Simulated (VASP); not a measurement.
Crystal: Co.

```
CELL_PARAMETERS angstrom
0.00000 2.46343 2.46343
2.46343 0.00000 2.46343
2.46343 2.46343 0.00000
ATOMIC_POSITIONS crystal
Co 0.12500 0.12500 0.12500
Co 0.87500 0.87500 0.87500
```

This isn't the form of Co at room conditions, which is hcp.

* Program: VASP 6.6.1
* Task: relaxation of cell and atoms
* Functional: r2SCAN
* Potentials or basis: VASP PAW PBE potentials, release 64 (Co)
* Cutoff: 600 eV
* k mesh: 11 × 11 × 11
* Occupations: fermi-dirac, width 0.1 eV
* Spin: no spin polarisation

At the start: pressure -6.3 GPa; volume 14.95 Å³/atom.

Problem. How do energy, volume and symmetry change on relaxing?

Solution. Over 3 steps the energy falls by 14.9 meV/atom and the volume is 14.24 Å³/atom (-4.8 %); space group Fd-3m (No. 227, to 0.1 Å) before and after.

Step by step:
```
step  energy change (eV)  largest force (eV/Å)  pressure (GPa)  volume (Å³)
   1              0.0000                0.0000           -6.30        29.90
   2             -0.0112                0.0000            5.89        27.43
   3             -0.0298                0.0000            0.02        28.47
```

Final structure:
```xyz
2
Lattice="0.0000 2.4236 2.4236 2.4236 0.0000 2.4236 2.4236 2.4236 0.0000" Properties=species:S:1:pos:R:3 pbc="T T T"
Co    0.6059    0.6059    0.6059
Co    4.2412    4.2412    4.2412
```

Caveat: the PAW data sets were made with another functional, which shifts forces and pressure a little; the run has no spin polarisation.

Timing: the r2SCAN cell relaxation behind this (2 atoms in its input) needed 2.4 min (wall time) on one MPI rank of AMD EPYC 9R45 (Zen 5). Launch command: `mpirun -np 1 vasp_std > vasp.out`. The host was shared with other jobs, which can slow a run.
